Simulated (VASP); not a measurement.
Input of a VASP 6.6.1 run:

File INCAR:

```
SYSTEM = CeHf3O8
PREC     = Accurate       ! precision mode
ENCUT    = 520            ! plane-wave cutoff, eV
EDIFF    = 1E-7           ! SCF threshold, eV
ISMEAR   = 0              ! smearing method
SIGMA    = 0.02           ! smearing width, eV
LREAL    = .FALSE.        ! projectors in reciprocal space
LASPH    = .TRUE.         ! aspherical terms in the spheres
NELM     = 60             ! most SCF steps
ALGO     = Normal         ! electronic algorithm
ISIF     = 2              ! what is computed and relaxed
LWAVE    = .FALSE.        ! write WAVECAR
LCHARG   = .FALSE.        ! write CHGCAR
GGA      = PE             ! functional
NBANDS   = 57             ! bands
```

Contents of KPOINTS:

```
Automatic mesh
0
G
  6 6 6
  0 0 0
```

The input POSCAR:

```
CeHf3O8
1.0
    5.1893009218      0.0000000000      0.0000000000
    0.0000000000      5.1893009218      0.0000000000
    0.0000000000      0.0000000000      5.1893009218
Ce Hf O
1 3 8
Direct
    0.0000000000      0.0000000000      0.0000000000
    0.5000000000      0.0000000000      0.5000000000
    0.0000000000      0.5000000000      0.5000000000
    0.5000000000      0.5000000000      0.0000000000
    0.2571014704      0.2571014704      0.2571014704
    0.7428985296      0.2571014704      0.7428985296
    0.2571014704      0.7428985296      0.7428985296
    0.7428985296      0.7428985296      0.2571014704
    0.7428985296      0.7428985296      0.7428985296
    0.2571014704      0.7428985296      0.2571014704
    0.7428985296      0.2571014704      0.2571014704
    0.2571014704      0.2571014704      0.7428985296
```

Potentials or basis: VASP PAW PBE potentials, release 64 (Ce, Hf_pv, O).

The run is started by

```sh
$ cat potpaw_PBE.64/Ce/POTCAR potpaw_PBE.64/Hf_pv/POTCAR potpaw_PBE.64/O/POTCAR > POTCAR
$ mpirun -np 1 vasp_std > vasp.out
```

Question: What does it give for the band gap on the k mesh?

Answer: 2.03 eV (least direct gap 2.07 eV).

Question: Predict the largest force.

Answer: 0.099 eV/Å.

Question: What does it give for the pressure?

Answer: -2.4 GPa.

Forces in eV/Å, atoms in the order of the input:
```
Ce   0.000  0.000  0.000
Hf   0.000  0.000  0.000
Hf   0.000  0.000  0.000
Hf   0.000  0.000  0.000
O    0.057  0.057  0.057
O   -0.057  0.057 -0.057
O    0.057 -0.057 -0.057
O   -0.057 -0.057  0.057
O   -0.057 -0.057 -0.057
O    0.057 -0.057  0.057
O   -0.057  0.057  0.057
O    0.057  0.057 -0.057
```

Caveat: spin-orbit coupling is left out, which moves the levels of the heavy elements. A k mesh can miss the band edges.

Time and hardware: the PBE single point behind this (12 atoms in its input) took 7.8 min (wall time) on one MPI rank of Intel Xeon Platinum 8259CL (Skylake/Cascade Lake). The host was shared, so the time is rough.
